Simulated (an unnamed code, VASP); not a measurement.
## One calculation of AlN, two programs

INCAR

```
ALGO     = Normal         # electronic algorithm
EDIFF    = 1E-6           # SCF threshold, eV
ENCUT    = 1330           # plane-wave cutoff, eV
GGA_COMPAT= False        
ISIF     = 2              # what is computed and relaxed
ISMEAR   = 0              # smearing method
LASPH    = True           # aspherical terms in the spheres
LCHARG   = False          # write CHGCAR
LREAL    = False          # projectors in reciprocal space
LWAVE    = False          # write WAVECAR
NBANDS   = 26             # bands
NELM     = 120            # most SCF steps
PREC     = Accurate       # precision mode
SIGMA    = 0.05           # smearing width, eV
```

KPOINTS

```
k-points
0
Gamma
  8 6 4
```

Contents of POSCAR:

```
AlN
1.0
   -1.6378403119      2.8368226349      0.0000000000
    0.0000000000      0.0000000000      4.1006264518
    4.9135209358      2.8368226349      0.0000000000
Al N
4 4
Direct
    0.4709294920      0.7500000000      0.2831589250
    1.0000000000      0.7500000000      0.6666666667
    0.0000000000      0.2500000000      0.3333333333
    0.5000000000      0.2500000000      0.8333333333
    0.5000000000      0.2500000000      0.1666666667
    1.0000000000      0.2500000000      0.6666666667
    0.0000000000      0.7500000000      0.3333333333
    0.5000000000      0.7500000000      0.8333333333
```

Input for the unnamed code:

```yaml
crystal:
  lattice:
    - [-1.6378403119, 2.8368226349, 0.0]
    - [0.0, 0.0, 4.1006264518]
    - [4.9135209358, 2.8368226349, 0.0]
  atoms:
    - { symbol: Al, position: [0.470929492, 0.75, 0.283158925] }
    - { symbol: Al, position: [1.0, 0.75, 0.6666666667] }
    - { symbol: Al, position: [0.0, 0.25, 0.3333333333] }
    - { symbol: Al, position: [0.5, 0.25, 0.8333333333] }
    - { symbol: "N", position: [0.5, 0.25, 0.1666666667] }
    - { symbol: "N", position: [1.0, 0.25, 0.6666666667] }
    - { symbol: "N", position: [0.0, 0.75, 0.3333333333] }
    - { symbol: "N", position: [0.5, 0.75, 0.8333333333] }
basis:
  ecutwfc: 420
kpoints:
  mp_grid: { grid: [8, 6, 4] }
hamiltonian:
  xc: lda
  pseudopotentials: { kind: paw, paw: { folder: soft_1 } }
scf:
  occupations: { method: gaussian, width: 0.05 }
output:
  forces: true
  stress: true
  eigenvalues: true
```

Alike in both runs: task single point; functional LDA; k mesh 8 × 6 × 4; occupations gaussian, width 0.05 eV; no spin polarisation.

|  | VASP | unnamed code |
| --- | --- | --- |
| version | VASP 6.6.1 | unnamed code |
| potentials or method | VASP PAW LDA potentials, release 64 (Al, N_h) | scalar-relativistic, plane waves, PAW |
| plane-wave cutoff (eV) | 1330 | 420 |
| valence electrons in the cell | 32 | 32 |

```tsv
	VASP	unnamed code	unnamed code less VASP
gap on the k mesh at the Fermi level (eV)	2.25	2.27	+0.015
least direct gap on the mesh (eV)	2.30	2.30	-0.006
pressure (GPa)	12.2	11.4	-0.82
traceless stress, the component that is largest in VASP (GPa)	-19.40	-18.85	+0.544
rms of the force components (eV/Å)	2.537	2.508	-0.0296
```

The unnamed code warns that its potentials were made for another functional, while VASP's fit it. LDA's correlation is that of Perdew and Zunger in VASP and of Perdew and Wang (1992) in the unnamed code. Atom by atom the forces differ by 0.036 eV/Å (rms over components).

Cost of the runs:

- unnamed code: 11 s of wall time on 2 threads of an Arm Neoverse N1, started by `dft run input.yaml --threads 2 --pin off --max-ram 4096MiB --backend cpu --events-out ev --progress --plain --runs-dir out`.

Each run was timed once on a shared host, so it is rough. A time includes anything else that the run computed. The unnamed code was a development build.
